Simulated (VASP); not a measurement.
A run of VASP 6.6.1:

File INCAR:

```
  PREC = Accurate
  ENCUT = 600
  EDIFF = 1E-6
  ISMEAR = 0
  SIGMA = 0.02
  LREAL = False
  LASPH = True
  NELM = 120
  ALGO = Normal
  ISIF = 2
  LWAVE = False
  LCHARG = True
  GGA = PE
  LELF = True
  LVHAR = True
  NBANDS = 26
  GGA_COMPAT = False
```

File KPOINTS:

```
Automatic mesh
0
Gamma
  12 12 6
```

The input POSCAR:

```
GaN
1.0
    3.1800000000      0.0000000000      0.0000000000
   -1.5900000000      2.7539607840      0.0000000000
    0.0000000000      0.0000000000      5.1660000000
Ga N
2 2
Direct
    0.3333333333      0.6666666667     -0.0010579939
    0.6666666667      0.3333333333      0.4989420061
    0.3333333333      0.6666666667      0.3760579939
    0.6666666667      0.3333333333      0.8760579939
```

Potentials or basis: VASP PAW PBE potentials, release 64 (Ga_d, N).

Launch:

```bash
$ cat potpaw_PBE.64/Ga_d/POTCAR potpaw_PBE.64/N/POTCAR > POTCAR
$ mpirun -np 1 vasp_std > vasp.out
```

Hardware: 1 thread of Intel Xeon 8481C, on a shared host.

Task: How long does it take, and how much memory?

Result: It took 97 s on 1 thread of Intel Xeon 8481C, on a shared host, peak memory 0.23 GiB. Counts: scf iterations 15, k points 76.
